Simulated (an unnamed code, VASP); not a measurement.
# One calculation of Sb, two programs

Contents of INCAR:

```
SYSTEM = Sb
PREC = Accurate
ENCUT = 520
EDIFF = 1E-6
ISMEAR = -1
SIGMA = 0.05
LREAL = .FALSE.
LASPH = .TRUE.
NELM = 100
ALGO = Normal
ISIF = 2
LWAVE = .FALSE.
LCHARG = .FALSE.
GGA = PE
NBANDS = 24
```

KPOINTS

```
Automatic mesh
0
G
  10 10 1
  0 0 0
```

The input POSCAR:

```
Sb
1.0
    3.3880510205      0.0000000000      0.0000000000
    0.0000000000      3.3880510205      0.0000000000
    0.0000000000      0.0000000000     27.9786000000
Sb
6
Direct
    0.2500000000      0.2500000000      0.2899181489
    0.7500000000      0.7500000000      0.3662126793
    0.2500000000      0.2500000000      0.4549915799
    0.7500000000      0.7500000000      0.5450083506
    0.2500000000      0.2500000000      0.6337873497
    0.7500000000      0.7500000000      0.7100818916
```

Input for the unnamed code:

```yaml
crystal:
  lattice:
    - [3.3880510205, 0.0, 0.0]
    - [0.0, 3.3880510205, 0.0]
    - [0.0, 0.0, 27.9786]
  atoms:
    - { symbol: Sb, position: [0.25, 0.25, 0.2899181489] }
    - { symbol: Sb, position: [0.75, 0.75, 0.3662126793] }
    - { symbol: Sb, position: [0.25, 0.25, 0.4549915799] }
    - { symbol: Sb, position: [0.75, 0.75, 0.5450083506] }
    - { symbol: Sb, position: [0.25, 0.25, 0.6337873497] }
    - { symbol: Sb, position: [0.75, 0.75, 0.7100818916] }
kpoints:
  mp_grid: { grid: [10, 10, 1] }
scf:
  occupations: { method: fermi_dirac, width: 0.05 }
hamiltonian:
  xc: pbe
  pseudopotentials: { kind: paw }
output:
  forces: true
  stress: true
  eigenvalues: true
  core_levels:
    shells: { Sb: ["3d"] }
    counted_from: fermi_level
    add_spin: false
  write_density: true
  write_potential: true
  elf: true
  volumetric_format: npy
```

Alike in both runs: task single point; functional PBE; k mesh 10 × 10 × 1; occupations fermi-dirac, width 0.05 eV; no spin polarisation.

|  | VASP | unnamed code |
| --- | --- | --- |
| version | VASP 6.6.1 | unnamed code |
| potentials or method | VASP PAW PBE potentials, release 64 (Sb) | PAW with the unnamed code's default frozen-core files, scalar-relativistic |
| plane-wave cutoff (eV) | 520 | 420 |
| valence electrons in the cell | 30 | 90 |

|  | VASP | unnamed code | unnamed code less VASP |
| --- | --- | --- | --- |
| rms of the force components (eV/Å) | 0.003 | 0.002 | -0.0012 |

Atom by atom the forces differ by 0.002 eV/Å (rms over components). The functional is the same, so the differences come from potentials, cutoffs and numerics. VASP's potentials hold 30 valence electrons a cell and the unnamed code's 90, so a difference there can come from the potentials and not from the codes. The unnamed code's warnings: structure snapped to symmetry.

Neither program's run includes spin-orbit coupling.

Time and hardware:

- unnamed code: 50 s of wall time on 2 threads of an Intel Xeon Platinum 8488C (Sapphire Rapids), started by `dft run input.yaml --threads 2 --pin off --max-ram 4096MiB --backend cpu --events-out ev --progress --plain --runs-dir out`.

Each run was timed once on a shared host, so it is rough. A time includes anything else that the run computed. The unnamed code was a development build.
